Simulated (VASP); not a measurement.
# Ge (I4_1/amd) in VASP: notebook

Ge is run at these levels: LDA, PBEsol; tasks: single point.

Everything below comes from runs of VASP 6.6.1. Logs are shortened: lines on timing, memory, paths and dates and some standing lists are left out, and cuts for length are marked.

## 1. The cell of the first run

Symmetry: I4_1/amd, No. 141, tetragonal system. Conventional cell: a = 5.077 Å, b = 5.077 Å, c = 2.779 Å, α = 90.00°, β = 90.00°, γ = 90.00°. Ge (site symmetry -4m2) has 10 Ge at 2.63 to 3.28 Å within 3.5 Å.

## 2. Single point, LDA

INCAR reads:

```
PREC = Accurate
ENCUT = 520
EDIFF = 1E-6
ISMEAR = 1
SIGMA = 0.1
LREAL = F
LASPH = T
NELM = 60
ALGO = Normal
ISIF = 2
LWAVE = F
LCHARG = F
GGA = CA
NBANDS = 21
```

KPOINTS reads:

```
Automatic mesh
0
Gamma
  12 12 12
```

POSCAR reads:

```
Ge
1.0
   -2.5384158496      2.5384158496      1.3896117852
    2.5384158496     -2.5384158496      1.3896117852
    2.5384158496      2.5384158496     -1.3896117852
Ge
2
Direct
    0.2500000000      0.7500000000      0.5000000000
    0.5000000000      0.5000000000      0.0000000000
```

Potentials or basis: VASP PAW LDA potentials, release 64 (Ge_d).

Launch:

```sh
cat potpaw_LDA.64/Ge_d/POTCAR > POTCAR
mpirun -np 1 vasp_std > vasp.out
```

OUTCAR:

```text
PREC = Accurate
   ENCUT = 520
   EDIFF = 1E-6
   ISMEAR = 1
   LREAL = F
   LASPH = T
   NELM = 60
   ISIF = 2
   GGA = CA

 ion  position               nearest neighbor table
   1  0.250  0.750  0.500-   2 2.63   2 2.63   2 2.63   2 2.63
   2  0.500  0.500  0.000-   1 2.63   1 2.63   1 2.63   1 2.63

  LATTYP: Found a body centered tetragonal cell.
 ALAT       =     5.0768316992
 C/A-ratio  =     0.5474326775

  Lattice vectors:

 A1 = (  -2.5384158496,   2.5384158496,   1.3896117852)
 A2 = (   2.5384158496,  -2.5384158496,   1.3896117852)
 A3 = (   2.5384158496,   2.5384158496,  -1.3896117852)

Analysis of symmetry for initial positions (statically):
=====================================================================
 Subroutine PRICEL returns:
 Original cell was already a primitive cell.

 Routine SETGRP: Setting up the symmetry group for a
 body centered tetragonal supercell.

 Subroutine GETGRP returns: Found 16 space group operations
 (whereof  8 operations were pure point group operations)
 out of a pool of 16 trial point group operations.

The static configuration has the point symmetry D_2d.
 The point group associated with its full space group is D_4h.

Analysis of symmetry for dynamics (positions and initial velocities):
=====================================================================
 Subroutine PRICEL returns:
 Original cell was already a primitive cell.

 Routine SETGRP: Setting up the symmetry group for a
 body centered tetragonal supercell.

 Subroutine GETGRP returns: Found 16 space group operations
 (whereof  8 operations were pure point group operations)
 out of a pool of 16 trial point group operations.

The dynamic configuration has the point symmetry D_2d.
 The point group associated with its full space group is D_4h.

 Subroutine INISYM returns: Found 16 space group operations
 (whereof  8 operations are pure point group operations),
 and found     1 'primitive' translations

----------------------------------------------------------------------------------------

                                     Primitive cell

  volume of cell :      35.8162

  direct lattice vectors                    reciprocal lattice vectors
    -2.538415850  2.538415850  1.389611785     0.000000000  0.196973242  0.359812723
     2.538415850 -2.538415850  1.389611785     0.196973242  0.000000000  0.359812723
     2.538415850  2.538415850 -1.389611785     0.196973242  0.196973242  0.000000000

  length of vectors
     3.849432551  3.849432551  3.849432551     0.410199529  0.410199529  0.278562231

  position of ions in fractional coordinates (direct lattice)
     0.250000000  0.750000000  0.500000000
     0.500000000  0.500000000  0.000000000

  ion indices of the primitive-cell ions
   primitive index   ion index
                 1           1
                 2           2

----------------------------------------------------------------------------------------

 KPOINTS: Automatic mesh

Automatic generation of k-mesh.
 Grid dimensions read from file:
 generate k-points for:   12   12   12

 Generating k-lattice:

  Cartesian coordinates                     Fractional coordinates (reciprocal lattice)
     0.000000000  0.016414437  0.029984394     0.083333333  0.000000000  0.000000000
     0.016414437  0.000000000  0.029984394     0.000000000  0.083333333  0.000000000
     0.016414437  0.016414437  0.000000000     0.000000000  0.000000000  0.083333333

  Length of vectors
     0.034183294  0.034183294  0.023213519

  Shift w.r.t. Gamma in fractional coordinates (k-lattice)
     0.000000000  0.000000000  0.000000000

 Subroutine IBZKPT returns following result:
 ===========================================

 Found    163 irreducible k-points:

 Following reciprocal coordinates:
            Coordinates               Weight
  0.000000  0.000000  0.000000      1.000000
  0.083333 -0.000000  0.000000      8.000000
  0.166667 -0.000000  0.000000      8.000000
  0.250000  0.000000 -0.000000      8.000000
  0.333333 -0.000000  0.000000      8.000000
  0.416667 -0.000000  0.000000      8.000000
[... 16 lines left out ...]
  0.500000  0.166667  0.000000     16.000000
 -0.416667  0.166667 -0.000000     16.000000
 [... further k-points ...]
   k-points           NKPTS =    163   k-points in BZ     NKDIM =    163   number of bands    NBANDS=     21
   number of dos      NEDOS =    301   number of ions     NIONS =      2
   total plane-waves  NPLWV =  27000
   dimension x,y,z NGX =    30 NGY =   30 NGZ =   30
   dimension x,y,z NGXF=    60 NGYF=   60 NGZF=   60
   ions per type =               2
   NGX,Y,Z   is equivalent  to a cutoff of  12.96, 12.96, 12.96 a.u.
   NGXF,Y,Z  is equivalent  to a cutoff of  25.91, 25.91, 25.91 a.u.
 SYSTEM =  unknown system
   PREC   = accura    normal or accurate (medium, high low for compatibility)
   ISTART =      0    job   : 0-new  1-cont  2-samecut
   ICHARG =      2    charge: 1-file 2-atom 10-const
   ISPIN  =      1    spin polarized calculation?
   LNONCOLLINEAR =      F non collinear calculations
   LSORBIT =      F    spin-orbit coupling
   LASPH  =      T    aspherical Exc in radial PAW
   ENCUT  =  520.0 eV  38.22 Ry    6.18 a.u.   7.16  7.16  7.16*2*pi/ulx,y,z
   NELM   =     60;   NELMIN=  2; NELMDL= -5     # of ELM steps
   EDIFF  = 0.1E-05   stopping-criterion for ELM
   LREAL  =      F    real-space projection
[... 7 lines left out ...]
   TEBEG  =    0.0;   TEEND  =   0.0 temperature during run
   PSTRESS=    0.0 pullay stress
   NELECT =      28.0000    total number of electrons
   NUPDOWN=      -1.0000    fix difference up-down
   EMIN   =  10.00;   EMAX   =-10.00  energy-range for DOS
   EFERMI =   0.00;   METHOD = LEGACY
   ISMEAR =     1;   SIGMA  =   0.10  broadening in eV -4-tet -1-fermi 0-gaus
   EFERMI_NEDOS =   21; number of points for ismear=-14 and -15
   IALGO  =     38    algorithm
   IMIX   =      4    mixing-type and parameters
     AMIX     =   0.40;   BMIX     =  1.00
     AMIX_MAG =   1.60;   BMIX_MAG =  1.00
  volume/ion in A,a.u.               =      17.91       120.85
  Fermi-wavevector in a.u.,A,eV,Ry     =   1.508115  2.849924 30.945244  2.274411
  Thomas-Fermi vector in A             =   2.618612
   LORBIT       =      0    0 simple, 1 ext, 2 COOP (PROOUT), +10 PAW based schemes
   GGA     = CA    functional components
   LHFCALC =     F    Hartree Fock is set to
   AEXX    =    0.0000 exact exchange contribution
   IVDW    =     0    specifies the selected vdW correction
   LEPSILON=     F    determine dielectric tensor
   LRPA    =     F    only Hartree local field effects (RPA)
 non-spin polarized calculation
 Methfessel and Paxton  Order N= 1 SIGMA  =   0.10
  energy-cutoff  :      520.00
  volume of cell :       35.82
 maximum number of plane-waves:       982
 NGX is ok and might be reduce to    30

 number of electron      27.9999996 magnetization

 Free energy of the ion-electron system (eV)
  ---------------------------------------------------
  ext. energy  EPLUGINS =         0.00000000
  ---------------------------------------------------
  free energy    TOTEN  =       -10.03103682 eV

  energy without entropy =      -10.03103818  energy(sigma->0) =      -10.03103727

 E-fermi :   6.9042     XC(G=0): -11.7793

 val. band max:        6.8885173961   @ k =  -0.0833  -0.2500   0.0833
 cond. band min:       6.9261744040   @ k =   0.5000   0.3333   0.0833
 fundamental gap:      0.0376570078
 Fermi energy:         6.9041788640

 k-point     1 :       0.0000    0.0000    0.0000
  band No.  band energies     occupation
      1     -17.9696      2.00000
      2     -17.9133      2.00000
      3     -17.8867      2.00000
      4     -17.8785      2.00000
      5     -17.7680      2.00000
      6     -17.7680      2.00000
[... 13 lines left out ...]
     20      18.8074      0.00000
     21      19.7476      0.00000

 k-point     2 :       0.0833   -0.0000    0.0000
  band No.  band energies     occupation
      1     -17.9666      2.00000
      2     -17.9037      2.00000
      3     -17.8827      2.00000
      4     -17.8668      2.00000
      5     -17.7759      2.00000
      6     -17.7746      2.00000
[... 13 lines left out ...]
     20      18.6763      0.00000
     21      19.3195      0.00000

 k-point     3 :       0.1667   -0.0000    0.0000
  band No.  band energies     occupation
      1     -17.9575      2.00000
      2     -17.8794      2.00000
      3     -17.8718      2.00000
      4     -17.8401      2.00000
      5     -17.7924      2.00000
      6     -17.7808      2.00000
[... 13 lines left out ...]
     20      17.1399      0.00000
     21      17.9080      0.00000

 k-point     4 :       0.2500    0.0000   -0.0000
  band No.  band energies     occupation
      1     -17.9446      2.00000
      2     -17.8580      2.00000
      3     -17.8556      2.00000
      4     -17.8255      2.00000
      5     -17.8102      2.00000
      6     -17.7777      2.00000
[... 13 lines left out ...]
     20      15.8790      0.00000
     21      17.9728      0.00000

 k-point     5 :       0.3333   -0.0000    0.0000
  band No.  band energies     occupation
      1     -17.9323      2.00000
      2     -17.8525      2.00000
      3     -17.8458      2.00000
      4     -17.8372      2.00000
      5     -17.8166      2.00000
      6     -17.7896      2.00000
[... 13 lines left out ...]
     20      15.1674      0.00000
     21      18.8485      0.00000

 k-point     6 :       0.4167   -0.0000    0.0000
  band No.  band energies     occupation
      1     -17.9230      2.00000
      2     -17.8610      2.00000
      3     -17.8595      2.00000
      4     -17.8363      2.00000
      5     -17.8078      2.00000
      6     -17.7987      2.00000
[... 13 lines left out ...]
     20      17.4489      0.00000
     21      19.9893      0.00000

 k-point     7 :       0.5000    0.0000   -0.0000
  band No.  band energies     occupation
      1     -17.9184      2.00000
      2     -17.8714      2.00000
      3     -17.8634      2.00000
      4     -17.8332      2.00000
      5     -17.8023      2.00000
      6     -17.8021      2.00000
[... 13 lines left out ...]
     20      18.8360      0.00000
     21      19.6512      0.00000
[... 291 lines left out ...]
      1     -17.9342      2.00000
      2     -17.8642      2.00000
      3     -17.8380      2.00000
      4     -17.8283      2.00000
      5     -17.8114      2.00000
      6     -17.8044      2.00000
[... 13 lines left out ...]
     20      16.3529      0.00000
     21      17.5837      0.00000

 k-point    21 :       0.3333    0.1667    0.0000
  band No.  band energies     occupation
      1     -17.9273      2.00000
      2     -17.8708      2.00000
      3     -17.8482      2.00000
      4     -17.8251      2.00000
      5     -17.8149      2.00000
      6     -17.7926      2.00000
[... 13 lines left out ...]
     20      18.1958      0.00000
     21      19.0042      0.00000

 k-point    22 :       0.4167    0.1667    0.0000
  band No.  band energies     occupation
      1     -17.9186      2.00000
      2     -17.8721      2.00000
      3     -17.8569      2.00000
      4     -17.8204      2.00000
      5     -17.8127      2.00000
      6     -17.7855      2.00000
[... 13 lines left out ...]
     20      17.9454      0.00000
     21      18.6060      0.00000

 k-point    23 :       0.5000    0.1667    0.0000
  band No.  band energies     occupation
      1     -17.9149      2.00000
      2     -17.8656      2.00000
      3     -17.8564      2.00000
      4     -17.8258      2.00000
      5     -17.8065      2.00000
      6     -17.7868      2.00000
[... 13 lines left out ...]
     20      17.6482      0.00000
     21      18.7633      0.00000

 k-point    24 :      -0.4167    0.1667   -0.0000
  band No.  band energies     occupation
      1     -17.9205      2.00000
      2     -17.8660      2.00000
      3     -17.8543      2.00000
      4     -17.8336      2.00000
      5     -17.8039      2.00000
      6     -17.7843      2.00000
[... 13 lines left out ...]
     20      17.3275      0.00000
     21      17.9958      0.00000

 [... further k-points ...]

------------------------ aborting loop because EDIFF is reached ----------------------------------------

  FORCE on cell =-STRESS in cart. coord.  units (eV):
  Direction    XX          YY          ZZ          XY          YZ          ZX
  --------------------------------------------------------------------------------------
  -------------------------------------------------------------------------------------
  Total        0.0046973      0.0046973      0.0170224      0.0000000      0.0000000      0.0000000
  in kB        0.2101266      0.2101266      0.7614686      0.0000000      0.0000000      0.0000000
  external PRESSURE =       0.3939073 kB  Pullay stress =       0.0000000 kB

 VOLUME and BASIS-vectors are now :
 -----------------------------------------------------------------------------
  energy-cutoff  :      520.00
  volume of cell :       35.82
      direct lattice vectors                 reciprocal lattice vectors
    -2.538415850  2.538415850  1.389611785     0.000000000  0.196973242  0.359812723
     2.538415850 -2.538415850  1.389611785     0.196973242  0.000000000  0.359812723
     2.538415850  2.538415850 -1.389611785     0.196973242  0.196973242  0.000000000

 POSITION                                       TOTAL-FORCE (eV/Angst)
 -----------------------------------------------------------------------------------
      2.53842     -0.00000      0.69481         0.000000     -0.000000      0.000000
      0.00000      0.00000      1.38961        -0.000000      0.000000     -0.000000
 -----------------------------------------------------------------------------------
    total drift:                                0.000000     -0.000000      0.000000

  FREE ENERGIE OF THE ION-ELECTRON SYSTEM (eV)
  ---------------------------------------------------
  free  energy   TOTEN  =       -10.0310368170 eV

  energy  without entropy=      -10.0310381775  energy(sigma->0) =      -10.03103727
```

Run time: 1.7 min. Hardware: 1 thread of Intel Xeon Platinum 8259CL at 2.50GHz (Skylake/Cascade Lake), shared host; peak memory 0.21 GiB.

What came out:

```
Free energy            : -10.0310 eV
Pressure               : 0.0 GPa
Band gap on the k mesh : zero (bands 14 and 15 overlap by 5.32 eV)
```

## 3. Single point, PBEsol

This run uses another cell than the first one, of 18.34 Å³/atom.

INCAR reads:

```
SYSTEM = Ge
PREC = Accurate ; ENCUT = 520
EDIFF = 1E-6 ; ISMEAR = 1
SIGMA = 0.1 ; LREAL = .FALSE.
LASPH = .TRUE. ; NELM = 60
ALGO = Normal ; ISIF = 2
LWAVE = .FALSE. ; LCHARG = .FALSE.
GGA = PS ; NBANDS = 21
```

KPOINTS reads:

```
Automatic mesh
0
G
  12 12 12
  0 0 0
```

POSCAR reads:

```
Ge
1.0
   -2.5587932479      2.5587932479      1.4008505092
    2.5587932479     -2.5587932479      1.4008505092
    2.5587932479      2.5587932479     -1.4008505092
Ge
2
Direct
    0.2500000000      0.7500000000      0.5000000000
    0.5000000000      0.5000000000      0.0000000000
```

Potentials or basis: VASP PAW PBE potentials, release 64 (Ge_d).

Launch:

```sh
cat potpaw_PBE.64/Ge_d/POTCAR > POTCAR
mpirun -np 1 vasp_std > vasp.out
```

Wall time 1.7 min (1 thread of Intel Xeon Platinum 8259CL at 2.50GHz (Skylake/Cascade Lake), shared host); peak memory 0.23 GiB.

It converged, with:

| Property | Result |
| --- | --- |
| Free energy | -9.5399 eV |
| Pressure | -0.1 GPa |
| Band gap on the k mesh | zero (bands 14 and 15 overlap by 5.23 eV) |

Stress tensor (GPa, compression positive):
```
-0.13  0.00  0.00
 0.00 -0.13  0.00
 0.00  0.00  0.01
```

Levels at points of the mesh, in eV from the Fermi level:
| k point | band 12 | band 13 | band 14 | band 15 | band 16 | band 17 |
| --- | --- | --- | --- | --- | --- | --- |
| (0.00, 0.00, 0.00) | -3.93 | -2.33 | -2.33 | 3.26 | 7.73 | 7.73 |
| (0.50, 0.00, 0.00) | -6.47 | -2.62 | -2.01 | -1.42 | 2.43 | 3.60 |
| (0.50, 0.50, 0.00) | -10.62 | 0.66 | 0.66 | 2.01 | 2.01 | 7.42 |
| (0.50, 0.50, 0.50) | -8.87 | -5.99 | -5.99 | 6.01 | 6.01 | 11.24 |

Caveat: the PAW data sets were made with another functional, which shifts forces and pressure a little.

The gap in the log of VASP goes by the Fermi energy; the results here count the filled bands.